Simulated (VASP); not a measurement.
Crystal: CsV3Ag.

```
CELL_PARAMETERS angstrom
4.61521 0.00000 0.00000
0.00000 4.61521 0.00000
0.00000 0.00000 4.61521
ATOMIC_POSITIONS crystal
Cs 0.00000 0.00000 0.00000
V 0.00000 0.50000 0.50000
V 0.50000 0.00000 0.50000
V 0.50000 0.50000 0.00000
Ag 0.50000 0.50000 0.50000
```

* Program: VASP 6.6.1
* Task: relaxation of cell and atoms
* Functional: PBE
* Potentials or basis: VASP PAW PBE potentials, release 64 (Cs_sv, V_sv, Ag)
* Cutoff: 600 eV
* k mesh: 4 × 4 × 4
* Occupations: gaussian, width 0.1 eV
* Spin: collinear spin, ferromagnetic start
* Starting moments: [0.2, 2.04, 2.04, 2.04, 0.11] μB

At the start: pressure 28.0 GPa; volume 19.66 Å³/atom.

Task: Where does the relaxation end?

Result: Over 4 steps the energy falls by 588.8 meV/atom and the volume is 29.14 Å³/atom (+48.2 %); space group Pm-3m (No. 221, to 0.1 Å) before and after; moment 10.48 μB per cell.

Step by step:
| step | energy change (eV) | largest force (eV/Å) | pressure (GPa) | volume (Å³) |
| --- | --- | --- | --- | --- |
| 1 | 0.0000 | 0.0000 | 27.96 | 98.30 |
| 2 | -2.8726 | 0.0000 | -2.06 | 155.65 |
| 3 | -2.9405 | 0.0000 | 0.55 | 143.30 |
| 4 | -2.9440 | 0.0000 | -0.06 | 145.68 |

Final structure:
```
Cs V Ag
1.0
     5.26184    0.00000    0.00000
     0.00000    5.26184    0.00000
     0.00000    0.00000    5.26184
Cs V Ag
1 3 1
Direct
  0.00000 0.00000 0.00000
  0.00000 0.50000 0.50000
  0.50000 0.00000 0.50000
  0.50000 0.50000 0.00000
  0.50000 0.50000 0.50000
```

Caveat: the volume moved by over 15 % at a fixed basis, so the end points are rough; the highest band is partly filled, so the run has too few bands.

Run time: the PBE cell relaxation behind this (5 atoms in its input) took 5.5 min of wall time on one MPI rank of Intel Xeon 6975P-C (Granite Rapids). Command: `mpirun -np 1 vasp_std > vasp.out`. The host was shared, so the time is rough.
